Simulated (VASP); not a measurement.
Write the native input for VASP 6.6.1 that does the following.

- Task: single point
- Functional: PBEsol
- Potentials or basis: VASP PAW PBE potentials, release 64 (Ge_d, Fe)
- Cutoff: 520 eV
- k mesh: 7 × 7 × 10
- Occupations: fermi-dirac, width 0.05 eV
- Spin: collinear spin, ferromagnetic start
- Starting moments: [0.0, 3.0, 3.0] μB
- Dipole correction: no
- Further INCAR settings: ALGO = Normal; EDIFF = 1e-06; NBANDS = 26

The structure of Fe2Ge lies in POSCAR:

```
Fe2Ge
1.0
    4.1636340796      0.0000000000      0.0000000000
   -2.0818170398      3.6058128850      0.0000000000
    0.0000000000      0.0000000000      2.6264660000
Ge Fe
1 2
Direct
    0.0042280000     -0.0022510000     -0.0070490000
    0.3412070000      0.6679740000      0.4910000000
    0.6738800000      0.3464490000      0.5076670000
```

This cell differs from its parent crystal: atoms moved at random.

The input as run:

INCAR

```
PREC     = Accurate       # precision mode
ENCUT    = 520            # plane-wave cutoff, eV
EDIFF    = 1E-6           # SCF threshold, eV
ISMEAR   = -1             # smearing method
SIGMA    = 0.05           # smearing width, eV
LREAL    = False          # projectors in reciprocal space
LASPH    = True           # aspherical terms in the spheres
NELM     = 150            # most SCF steps
ALGO     = Normal         # electronic algorithm
ISIF     = 2              # what is computed and relaxed
LWAVE    = False          # write WAVECAR
LCHARG   = True           # write CHGCAR
ISPIN    = 2              # spin polarisation
MAGMOM   = 0 3 3          # initial moments
LORBIT   = 11             # projections on sites
LMAXMIX  = 4              # l up to which the mixer works
GGA      = PS             # functional
LELF     = True           # ELF
LVHAR    = True         
NBANDS   = 26             # bands
```

KPOINTS

```
Automatic mesh
0
Gamma
  7 7 10
```

Potentials or basis: VASP PAW PBE potentials, release 64 (Ge_d, Fe).

Command:

```console
$ cat potpaw_PBE.64/Ge_d/POTCAR potpaw_PBE.64/Fe/POTCAR > POTCAR
$ mpirun -np 1 vasp_std > vasp.out
```

It gave:

* Pressure: -7.0 GPa
* Largest force: 0.485 eV/Å
* Net moment: 5.02 μB per cell
* Site moments: Ge +0.00; Fe +2.46 μB
* Valence electrons inside the program's atomic spheres: Ge 12.35; Fe 7.18

Caveat: the cell differs from its parent crystal (atoms moved at random); the cell stands under tension; the PAW data sets were made with another functional, which shifts forces and pressure a little.

Wall time 2.8 min on 1 thread of Intel(R) Xeon(R) 6975P-C (Granite Rapids) (shared host), peak memory 0.45 GiB.
